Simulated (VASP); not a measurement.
Crystal: Si2C.

```
Si C
1.0
     4.02794    0.00000    0.00000
    -2.01397    3.48830    0.00000
     0.00000    0.00000    2.69555
Si C
2 1
Cartesian
  0.0000 2.3255 0.0000
  2.0140 1.1628 0.0000
  0.0000 0.0000 1.3478
```

The cell was generated, and may not be a known phase.

| Item | Value |
| --- | --- |
| Program | VASP 6.6.1 |
| Task | relaxation of cell and atoms |
| Functional | PBE |
| Potentials or basis | VASP PAW PBE potentials, release 64 (Si, C) |
| Cutoff | 600 eV |
| k mesh | 6 × 6 × 6 |
| Occupations | gaussian, width 0.1 eV |
| Spin | no spin polarisation |

At the start: pressure -0.1 GPa; volume 12.62 Å³/atom.

Question: Where does the relaxation end?

Answer: Over 3 steps the energy falls by 4.2 meV/atom and the volume is 12.61 Å³/atom (-0.1 %); space group P6/mmm (No. 191, to 0.1 Å) before and after.

Step by step:
```tsv
step	energy change (eV)	largest force (eV/Å)	pressure (GPa)	volume (Å³)
1	0.0000	0.0000	-0.11	37.87
2	-0.0122	0.0000	0.38	37.82
3	-0.0125	0.0000	0.30	37.83
```

Final structure:
```yaml
crystal:
  lattice:
    - [3.99599, 0.00000, 0.00000]
    - [-1.99800, 3.46063, 0.00000]
    - [0.00000, 0.00000, 2.73530]
  atoms:
    - { symbol: Si, position: [0.33333, 0.66667, 0.00000] }
    - { symbol: Si, position: [0.66667, 0.33333, 0.00000] }
    - { symbol: C, position: [0.00000, 0.00000, 0.50000] }
```

Caveat: the k points lie up to 0.38 Å⁻¹ apart in the final cell, too coarse for converged energies and pressures of a metal.

Timing: the PBE cell relaxation behind this (3 atoms in its input) needed 13 s (wall time) on one MPI rank of Intel Xeon (Emerald Rapids). Launch command: `mpirun -np 1 vasp_std > vasp.out`. The host was shared with other jobs.
